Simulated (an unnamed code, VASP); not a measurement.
**Two plane-wave programs on OsC3**

```
Os C
1.0
     3.24901    0.00000    0.00000
     0.00000    3.24901    0.00000
     0.00000    0.00000    3.24901
Os C
1 3
Direct
  0.00000 0.00000 0.00000
  0.00000 0.50000 0.50000
  0.50000 0.00000 0.50000
  0.50000 0.50000 0.00000
```

Alike in both runs: task relaxation of cell and atoms; functional PBE; k mesh 14 × 14 × 14; occupations gaussian, width 0.1 eV; no spin polarisation.

```csv
,VASP,unnamed code
version,VASP 6.6.1,unnamed code
potentials or method,"VASP PAW PBE potentials, release 64 (Os, C)","scalar-relativistic, plane waves, PAW"
plane-wave cutoff (eV),600,420
valence electrons in the cell,20,28
```

|  | VASP | unnamed code | unnamed code less VASP |
| --- | --- | --- | --- |
| gap on the k mesh at the Fermi level, each at its own relaxed structure (eV) | none | none | - |
| relaxed volume (Å³/atom) | 8.63 | 8.57 | -0.067 |
| relaxed length of the cell vector where the two differ most in proportion (Å) | 3.257 | 3.248 | -0.0085 |

A gap of «none» marks a metal or a gap that the smearing closes. VASP's potentials hold 20 valence electrons a cell and the unnamed code's 28, so a difference there can come from the potentials and not from the codes.

Spin-orbit coupling is off throughout.

Time and hardware:

|  | VASP | unnamed code |
| --- | --- | --- |
| wall time | not given | 6.4 s |
| run on | 1 core | 1 thread |
| processor | Intel Xeon Platinum 8375C (Ice Lake) | Intel Xeon 6975P-C (Granite Rapids) |
| launch command | `mpirun -np 1 vasp_std > vasp.out` | `dft run input.yaml --threads 1 --pin off --max-ram 2560MiB --backend cpu --events-out ev --progress --plain --runs-dir out` |

Each time is that of a single run on a host shared with other jobs, which can slow it. The unnamed code's time covers its whole relaxation, of 3 steps. The unnamed code was a development build. These times show the scale of the cost.
